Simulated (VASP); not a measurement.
The system is SrPrI.

```
CELL_PARAMETERS angstrom
5.15196 0.00000 0.00000
-2.57598 4.46173 0.00000
0.00000 0.00000 4.88330
ATOMIC_POSITIONS crystal
Sr 0.00000 0.00000 0.00000
Pr 0.66667 0.33333 0.50000
I 0.33333 0.66667 0.00000
```

The cell was generated, and may not be a known phase.

- Program: VASP 6.6.1
- Task: relaxation of cell and atoms
- Functional: PBE
- Potentials or basis: VASP PAW PBE potentials, release 64 (Sr_sv, Pr_3, I), 4f in core
- Cutoff: 500 eV
- k mesh: 6 × 6 × 4
- Occupations: gaussian, width 0.1 eV
- Spin: no spin polarisation

At the start: pressure 4.8 GPa; volume 37.42 Å³/atom.

Q: Where does the relaxation end?

A: Over 10 steps the energy falls by 225.4 meV/atom and the volume is 41.22 Å³/atom (+10.2 %); space group P-6m2 (No. 187, to 0.1 Å) before and after.

Step by step:
| step | energy change (eV) | largest force (eV/Å) | pressure (GPa) | volume (Å³) |
| --- | --- | --- | --- | --- |
| 1 | 0.0000 | 0.0000 | 4.82 | 112.25 |
| 2 | -0.4832 | 0.0000 | -0.33 | 131.16 |
| 3 | -0.4955 | 0.0000 | -1.19 | 136.91 |
| 4 | -0.4965 | 0.0000 | -1.02 | 135.63 |
| 5 | -0.5789 | 0.0000 | -0.81 | 131.84 |
| 6 | -0.6599 | 0.0000 | 0.62 | 119.74 |
| 7 | -0.6742 | 0.0000 | 0.02 | 123.91 |
| 8 | -0.6756 | 0.0000 | 0.15 | 122.97 |
| 9 | -0.6756 | 0.0000 | 0.19 | 122.71 |
| 10 | -0.6762 | 0.0000 | 0.02 | 123.67 |

Final structure:
```
Sr Pr I
1.0
     5.83742    0.00000    0.00000
    -2.91871    5.05536    0.00000
     0.00000    0.00000    4.19089
Sr Pr I
1 1 1
Direct
  0.00000 0.00000 0.00000
  0.66667 0.33333 0.50000
  0.33333 0.66667 0.00000
```

Caveat: the run has no spin polarisation.

The PBE cell relaxation behind this (3 atoms in its input) needed 6.5 min on one MPI rank of Intel Xeon Platinum 8488C (Sapphire Rapids). The command was `mpirun -np 1 vasp_std > vasp.out`. The host was shared, so the time is rough.
